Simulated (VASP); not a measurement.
# Si4W (I-42m) in VASP: relaxation of cell and atoms with PBE

Aim: the relaxation of cell and atoms of Si4W with PBE.

Everything below comes from runs of VASP 6.6.1. Logs are shortened: lines on timing, memory, paths and dates and some standing lists are left out, and cuts for length are marked.

### 1 The cell of the first run

It takes space group I-42m (No. 121, tetragonal). The conventional cell has a = 5.150 Å, b = 5.150 Å, c = 6.179 Å, α = 90.00°, β = 90.00°, γ = 90.00°. Within 3.3 Å of Si (site symmetry m) lie 2 W at 2.49 to 2.52 Å and 9 Si at 2.68 to 3.24 Å. W (site symmetry -42m) has 8 Si at 2.49 to 2.52 Å within 3.3 Å.

The cell was generated, and may not be a known phase.

### 2 Relaxation of cell and atoms, PBE

INCAR reads:

```
PREC     = Accurate       # precision mode
ENCUT    = 600            # plane-wave cutoff, eV
EDIFF    = 1E-6           # SCF threshold, eV
ISMEAR   = 0              # smearing method
SIGMA    = 0.1            # smearing width, eV
LREAL    = F              # projectors in reciprocal space
LASPH    = T              # aspherical terms in the spheres
NELM     = 100            # most SCF steps
ALGO     = Normal         # electronic algorithm
ISIF     = 3              # what is computed and relaxed
LWAVE    = F              # write WAVECAR
LCHARG   = F              # write CHGCAR
GGA      = PE             # functional
IBRION   = 2              # ionic algorithm
NSW      = 100            # ionic steps
EDIFFG   = -0.01          # ionic threshold
```

KPOINTS reads:

```
regular mesh
0
Gamma
  8 8 8
```

POSCAR reads:

```
Si4W
1.0
   -2.5747709605      2.5747709605      3.0892543346
    2.5747709605     -2.5747709605      3.0892543346
    2.5747709605      2.5747709605     -3.0892543346
Si W
4 1
Direct
    0.1616992609      0.1616992609      0.6321218340
    0.8383007391      0.4704225731      0.0000000000
    0.5295774269      0.5295774269      0.3678781660
    0.4704225731      0.8383007391      0.0000000000
    0.0000000000      0.0000000000      0.0000000000
```

Potentials or basis: VASP PAW PBE potentials, release 64 (Si, W_sv).

The run is started by

```sh
> cat potpaw_PBE.64/Si/POTCAR potpaw_PBE.64/W_sv/POTCAR > POTCAR
> mpirun -np 1 vasp_std > vasp.out
```

OUTCAR:

```text
PREC = Accurate
   ENCUT = 600
   EDIFF = 1E-6
   ISMEAR = 0
   LREAL = F
   LASPH = T
   NELM = 100
   ISIF = 3
   GGA = PE
   IBRION = 2
   NSW = 100
   EDIFFG = -0.01

 ion  position               nearest neighbor table
   1  0.162  0.162  0.632-   5 2.49   5 2.52   3 2.68   4 2.69   2 2.69   2 2.91   4 2.91   2 2.91
                             4 2.91
   2  0.838  0.470  0.000-   5 2.49   5 2.52   4 2.68   3 2.69   1 2.69   3 2.91   1 2.91   1 2.91
                             3 2.91
   3  0.530  0.530  0.368-   5 2.49   5 2.52   1 2.68   2 2.69   4 2.69   2 2.91   4 2.91   4 2.91
                             2 2.91
   4  0.470  0.838  0.000-   5 2.49   5 2.52   2 2.68   3 2.69   1 2.69   3 2.91   1 2.91   1 2.91
                             3 2.91
   5  0.000  0.000  0.000-   3 2.49   2 2.49   4 2.49   1 2.49   1 2.52   3 2.52   2 2.52   4 2.52

  LATTYP: Found a body centered tetragonal cell.
 ALAT       =     5.1495419210
 C/A-ratio  =     1.1998171418

  Lattice vectors:

 A1 = (  -2.5747709605,   2.5747709605,   3.0892543346)
 A2 = (   2.5747709605,  -2.5747709605,   3.0892543346)
 A3 = (   2.5747709605,   2.5747709605,  -3.0892543346)

Analysis of symmetry for initial positions (statically):
=====================================================================
 Subroutine PRICEL returns:
 Original cell was already a primitive cell.

 Routine SETGRP: Setting up the symmetry group for a
 body centered tetragonal supercell.

 Subroutine GETGRP returns: Found  8 space group operations
 (whereof  8 operations were pure point group operations)
 out of a pool of 16 trial point group operations.

The static configuration has the point symmetry D_2d.

Analysis of symmetry for dynamics (positions and initial velocities):
=====================================================================
 Subroutine PRICEL returns:
 Original cell was already a primitive cell.

 Routine SETGRP: Setting up the symmetry group for a
 body centered tetragonal supercell.

 Subroutine GETGRP returns: Found  8 space group operations
 (whereof  8 operations were pure point group operations)
 out of a pool of 16 trial point group operations.

The dynamic configuration has the point symmetry D_2d.

 Subroutine INISYM returns: Found  8 space group operations
 (whereof  8 operations are pure point group operations),
 and found     1 'primitive' translations

----------------------------------------------------------------------------------------

                                     Primitive cell

  volume of cell :      81.9202

  direct lattice vectors                    reciprocal lattice vectors
    -2.574770960  2.574770960  3.089254335     0.000000000  0.194192030  0.161851355
     2.574770960 -2.574770960  3.089254335     0.194192030  0.000000000  0.161851355
     2.574770960  2.574770960 -3.089254335     0.194192030  0.194192030  0.000000000

  length of vectors
     4.775184116  4.775184116  4.775184116     0.252797163  0.252797163  0.274629003

  position of ions in fractional coordinates (direct lattice)
     0.161699261  0.161699261  0.632121834
     0.838300739  0.470422573  0.000000000
     0.529577427  0.529577427  0.367878166
     0.470422573  0.838300739  0.000000000
     0.000000000  0.000000000  0.000000000

  ion indices of the primitive-cell ions
   primitive index   ion index
                 1           1
                 2           2
                 3           3
                 4           4
                 5           5

----------------------------------------------------------------------------------------

 KPOINTS: regular mesh

Automatic generation of k-mesh.
 Grid dimensions read from file:
 generate k-points for:    8    8    8

 Generating k-lattice:

  Cartesian coordinates                     Fractional coordinates (reciprocal lattice)
     0.000000000  0.024274004  0.020231419     0.125000000  0.000000000  0.000000000
     0.024274004  0.000000000  0.020231419     0.000000000  0.125000000  0.000000000
     0.024274004  0.024274004  0.000000000     0.000000000  0.000000000  0.125000000

  Length of vectors
     0.031599645  0.031599645  0.034328625

  Shift w.r.t. Gamma in fractional coordinates (k-lattice)
     0.000000000  0.000000000  0.000000000

 Subroutine IBZKPT returns following result:
 ===========================================

 Found     59 irreducible k-points:

 Following reciprocal coordinates:
            Coordinates               Weight
  0.000000  0.000000  0.000000      1.000000
  0.125000 -0.000000  0.000000      8.000000
  0.250000 -0.000000  0.000000      8.000000
  0.375000 -0.000000  0.000000      8.000000
  0.500000 -0.000000  0.000000      4.000000
  0.125000  0.125000  0.000000      8.000000
[... 16 lines left out ...]
  0.250000  0.125000  0.125000     16.000000
  0.375000  0.125000  0.125000      8.000000
 [... further k-points ...]
   k-points           NKPTS =     59   k-points in BZ     NKDIM =     59   number of bands    NBANDS=     19
   number of dos      NEDOS =    301   number of ions     NIONS =      5
   total plane-waves  NPLWV =  64000
   dimension x,y,z NGX =    40 NGY =   40 NGZ =   40
   dimension x,y,z NGXF=    80 NGYF=   80 NGZF=   80
   ions per type =               4   1
   NGX,Y,Z   is equivalent  to a cutoff of  13.93, 13.93, 13.93 a.u.
   NGXF,Y,Z  is equivalent  to a cutoff of  27.85, 27.85, 27.85 a.u.
 SYSTEM =  unknown system
   PREC   = accura    normal or accurate (medium, high low for compatibility)
   ISTART =      0    job   : 0-new  1-cont  2-samecut
   ICHARG =      2    charge: 1-file 2-atom 10-const
   ISPIN  =      1    spin polarized calculation?
   LNONCOLLINEAR =      F non collinear calculations
   LSORBIT =      F    spin-orbit coupling
   LASPH  =      T    aspherical Exc in radial PAW
   ENCUT  =  600.0 eV  44.10 Ry    6.64 a.u.   9.54  9.54  9.54*2*pi/ulx,y,z
   NELM   =    100;   NELMIN=  2; NELMDL= -5     # of ELM steps
   EDIFF  = 0.1E-05   stopping-criterion for ELM
   LREAL  =      F    real-space projection
   EDIFFG = -.1E-01   stopping-criterion for IOM
   NSW    =    100    number of steps for IOM
   IBRION =      2    ionic relax: 0-MD 1-quasi-New 2-CG
   NFREE  =      1    steps in history (QN), initial steepest desc. (CG)
   ISIF   =      3    stress and relaxation
   ISYM   =      2    0-nonsym 1-usesym 2-fastsym
   POTIM  = 0.5000    time-step for ionic-motion
   TEBEG  =    0.0;   TEEND  =   0.0 temperature during run
   PSTRESS=    0.0 pullay stress
   NELECT =      30.0000    total number of electrons
   NUPDOWN=      -1.0000    fix difference up-down
   EMIN   =  10.00;   EMAX   =-10.00  energy-range for DOS
   EFERMI =   0.00;   METHOD = LEGACY
   ISMEAR =     0;   SIGMA  =   0.10  broadening in eV -4-tet -1-fermi 0-gaus
   EFERMI_NEDOS =   21; number of points for ismear=-14 and -15
   IALGO  =     38    algorithm
   IMIX   =      4    mixing-type and parameters
     AMIX     =   0.40;   BMIX     =  1.00
     AMIX_MAG =   1.60;   BMIX_MAG =  1.00
  volume/ion in A,a.u.               =      16.38       110.56
  Fermi-wavevector in a.u.,A,eV,Ry     =   1.171255  2.213352 18.665008  1.371839
  Thomas-Fermi vector in A             =   2.307702
   LORBIT       =      0    0 simple, 1 ext, 2 COOP (PROOUT), +10 PAW based schemes
   GGA     = PE    functional components
   LHFCALC =     F    Hartree Fock is set to
   AEXX    =    0.0000 exact exchange contribution
   IVDW    =     0    specifies the selected vdW correction
   LEPSILON=     F    determine dielectric tensor
   LRPA    =     F    only Hartree local field effects (RPA)
 conjugate gradient relaxation of ions
 non-spin polarized calculation
 Gauss-broadening in eV      SIGMA  =   0.10
  energy-cutoff  :      600.00
  volume of cell :       81.92
 maximum number of plane-waves:      2759
 NGX is ok and might be reduce to    40

--------------------------------------- Ionic step        1  -------------------------------------------

 number of electron      29.9999999 magnetization

 Free energy of the ion-electron system (eV)
  ---------------------------------------------------
  ext. energy  EPLUGINS =         0.00000000
  ---------------------------------------------------
  free energy    TOTEN  =       -33.54306509 eV

  energy without entropy =      -33.53529758  energy(sigma->0) =      -33.53918133

------------------------ aborting loop because EDIFF is reached ----------------------------------------

  FORCE on cell =-STRESS in cart. coord.  units (eV):
  Direction    XX          YY          ZZ          XY          YZ          ZX
  --------------------------------------------------------------------------------------
  -------------------------------------------------------------------------------------
  Total       -0.2059139     -0.2059139     -0.0921153      0.0000000     -0.0000000      0.0000000
  in kB       -4.0272195     -4.0272195     -1.8015724      0.0000000     -0.0000000      0.0000000
  external PRESSURE =      -3.2853371 kB  Pullay stress =       0.0000000 kB
[... 180 lines left out ...]
  energy  without entropy=      -33.5371277093  energy(sigma->0) =      -33.54150886

--------------------------------------- Ionic step        6  -------------------------------------------

 number of electron      29.9999999 magnetization

 Free energy of the ion-electron system (eV)
  ---------------------------------------------------
  ext. energy  EPLUGINS =         0.00000000
  ---------------------------------------------------
  free energy    TOTEN  =       -33.54612044 eV

  energy without entropy =      -33.53700980  energy(sigma->0) =      -33.54156512

 E-fermi :   8.7371     XC(G=0): -11.1144

 val. band max:        8.7003529966   @ k =  -0.2500   0.1250  -0.0000
 cond. band min:       8.7736817712   @ k =   0.5000   0.5000   0.2500
 fundamental gap:      0.0733287746
 Fermi energy:         8.7371019722

 k-point     1 :       0.0000    0.0000    0.0000
  band No.  band energies     occupation
      1     -64.7392      2.00000
      2     -29.0878      2.00000
      3     -29.0623      2.00000
      4     -29.0623      2.00000
      5      -4.0601      2.00000
      6       2.6525      2.00000
[... 11 lines left out ...]
     18      11.3010      0.00000
     19      12.3680      0.00000
[... 489 lines left out ...]
      3     -29.0644      2.00000
      4     -29.0642      2.00000
      5      -1.9499      2.00000
      6      -0.9251      2.00000
[... 11 lines left out ...]
     18      11.3282      0.00000
     19      11.8830      0.00000

 [... further k-points ...]

------------------------ aborting loop because EDIFF is reached ----------------------------------------

  FORCE on cell =-STRESS in cart. coord.  units (eV):
  Direction    XX          YY          ZZ          XY          YZ          ZX
  --------------------------------------------------------------------------------------
  -------------------------------------------------------------------------------------
  Total        0.0230946      0.0230946     -0.0086148      0.0000000      0.0000000      0.0000000
  in kB        0.4528535      0.4528535     -0.1689245      0.0000000      0.0000000      0.0000000
  external PRESSURE =       0.2455942 kB  Pullay stress =       0.0000000 kB
[... 20 lines left out ...]
  FREE ENERGIE OF THE ION-ELECTRON SYSTEM (eV)
  ---------------------------------------------------
  free  energy   TOTEN  =       -33.5461204381 eV

  energy  without entropy=      -33.5370097985  energy(sigma->0) =      -33.54156512

 reached required accuracy - stopping structural energy minimisation
```

Run time: 3.2 min. Hardware: 1 thread of AMD EPYC 9R45 (Zen 5), shared host; peak memory 0.27 GiB.

What came out:

* Free energy: -33.5461 eV
* Relaxed volume: 16.34 Å³/atom
* Relaxed cell: a = 4.771 Å, b = 4.771 Å, c = 4.771 Å, α = 114.73°, β = 114.73°, γ = 99.39°
* Space group after relaxing (to 0.1 Å): I-42m (No. 121)
* Energy gained by relaxing: 0.6 meV/atom
* Ionic steps: 6
* Pressure after relaxing: 0.0 GPa
* Largest force after relaxing: 0.009 eV/Å
* Band gap on the k mesh: zero (bands 15 and 16 overlap by 2.40 eV)

Forces in eV/Å, atoms in the order of the input:
```
Si  -0.005 -0.005  0.005
Si  -0.005  0.005 -0.005
Si   0.005  0.005  0.005
Si   0.005 -0.005 -0.005
W    0.000  0.000  0.000
```

Step by step:
```csv
step,energy change (eV),largest force (eV/Å),pressure (GPa),volume (Å³)
1,0.0000,0.1069,-0.33,81.92
2,-0.0019,0.0632,0.28,81.52
3,-0.0019,0.0525,0.45,81.43
4,-0.0028,0.0094,-0.02,81.69
5,-0.0028,0.0101,-0.02,81.68
6,-0.0031,0.0085,0.02,81.71
```

Final structure:
```xyz
5
Lattice="-2.5728 2.5728 3.0860 2.5728 -2.5728 3.0860 2.5728 2.5728 -3.0860" Properties=species:S:1:pos:R:3 pbc="T T T"
Si    1.6311    1.6311   -0.9412
Si   -0.9416    0.9416    4.0273
Si    0.9416    0.9416    2.1448
Si    0.9416   -0.9416    4.0273
W     0.0000    0.0000    0.0000
```

Levels at points of the mesh, in eV from the Fermi level:
```tsv
k point	band 12	band 13	band 14	band 15	band 16	band 17	band 18	band 19
(0.00, 0.00, 0.00)	-3.66	-2.81	-2.25	-1.82	-0.68	-0.68	2.56	3.63
(0.50, 0.00, 0.00)	-2.62	-2.10	-1.98	0.13	0.59	1.11	2.52	2.78
(0.50, 0.50, 0.00)	-2.23	-1.40	-1.13	1.08	1.75	2.34	2.42	2.62
(0.50, 0.50, 0.50)	-2.68	-2.68	-0.61	0.92	2.13	2.13	2.39	2.41
```

Caveat: spin-orbit coupling is left out, which moves the levels of the heavy elements.

The gap in the log of VASP goes by the Fermi energy; the results here count the filled bands.